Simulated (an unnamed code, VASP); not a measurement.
# Two plane-wave programs on PN

```
P N
1.0
     2.61647    0.00000    0.00000
     0.00000    2.61647    0.00000
     0.00000    0.00000    2.71790
P N
1 1
Direct
  0.00000 0.00000 0.00000
  0.50000 0.50000 0.50000
```

Change from the starting cell: species swapped into the TiIn type (P4/mmm, No. 123).

Alike in both runs: task relaxation of cell and atoms; functional PBE; dispersion D3(BJ); k mesh 6 × 6 × 6; occupations gaussian, width 0.1 eV; no spin polarisation.

```csv
,VASP,unnamed code
version,VASP 6.6.1,unnamed code
potentials or method,"VASP PAW PBE potentials, release 64 (P, N)","scalar-relativistic, plane waves, PAW"
plane-wave cutoff (eV),600,420
valence electrons in the cell,10,10
```

The unnamed code gave:

- gap on the k mesh at the Fermi level, each at its own relaxed structure (eV): none
- relaxed volume (Å³/atom): 9.22
- relaxed length of the cell vector where the two differ most in proportion (Å): 2.641

Problem. Which values does VASP return?

Solution. gap on the k mesh at the Fermi level, each at its own relaxed structure (eV): none; relaxed volume (Å³/atom): 9.18; relaxed length of the cell vector where the two differ most in proportion (Å): 2.637.

A gap of «none» marks a metal or a gap that the smearing closes.

The k mesh is coarse, so the values compare programs but aren't converged.

Run times:

|  | VASP | unnamed code |
| --- | --- | --- |
| wall time | not given | 7.5 s |
| run on | 1 core | 1 thread |
| processor | Intel Xeon 8259CL | Arm Neoverse N1 |
| launch command | `mpirun -np 1 vasp_std > vasp.out` | `dft run input.yaml --threads 1 --pin off --max-ram 2560MiB --backend cpu --events-out ev --progress --plain --runs-dir out` |

Each run was timed once on a host shared with other jobs, which can slow it. The unnamed code's time covers its whole relaxation, of 6 steps. The unnamed code was a development build. These times show the scale of the cost.
